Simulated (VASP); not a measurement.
Crystal: YTl2.

```
Y Tl
1.0
     0.00000    3.46362    3.46362
     3.46362    0.00000    3.46362
     3.46362    3.46362    0.00000
Y Tl
1 2
Direct
  0.00000 0.00000 0.00000
  0.25000 0.25000 0.25000
  0.75000 0.75000 0.75000
```

- Program: VASP 6.6.1
- Task: relaxation of cell and atoms
- Functional: PBE
- Potentials or basis: VASP PAW PBE potentials, release 64 (Y_sv, Tl_d)
- Cutoff: 500 eV
- k mesh: 4 × 4 × 4
- Occupations: gaussian, width 0.1 eV
- Spin: no spin polarisation

At the start: pressure 8.2 GPa; volume 27.70 Å³/atom.

Task: Where does the relaxation end?

Result: Over 3 steps the energy falls by 107.2 meV/atom and the volume is 32.45 Å³/atom (+17.1 %); space group Fm-3m (No. 225, to 0.1 Å) before and after.

The path:
```csv
step,energy change (eV),largest force (eV/Å),pressure (GPa),volume (Å³)
1,0.0000,0.0000,8.18,83.10
2,-0.3049,0.0000,-1.33,101.31
3,-0.3216,0.0000,0.03,97.35
```

Final structure:
```yaml
crystal:
  lattice:
    - [0.00000, 3.65118, 3.65118]
    - [3.65118, 0.00000, 3.65118]
    - [3.65118, 3.65118, 0.00000]
  atoms:
    - { symbol: Y, position: [0.00000, 0.00000, 0.00000] }
    - { symbol: Tl, position: [0.25000, 0.25000, 0.25000] }
    - { symbol: Tl, position: [0.75000, 0.75000, 0.75000] }
```

Caveat: the k points lie up to 0.37 Å⁻¹ apart in the final cell, too coarse for converged energies and pressures of a metal; the volume moved by over 15 % at a fixed basis, so the end points are rough.

Run time: the PBE cell relaxation behind this (3 atoms in its input) needed 55 s (wall time) on one MPI rank of Intel Xeon 8481C. Launch command: `mpirun -np 1 vasp_std > vasp.out`. The host was shared with other jobs, which can slow a run.
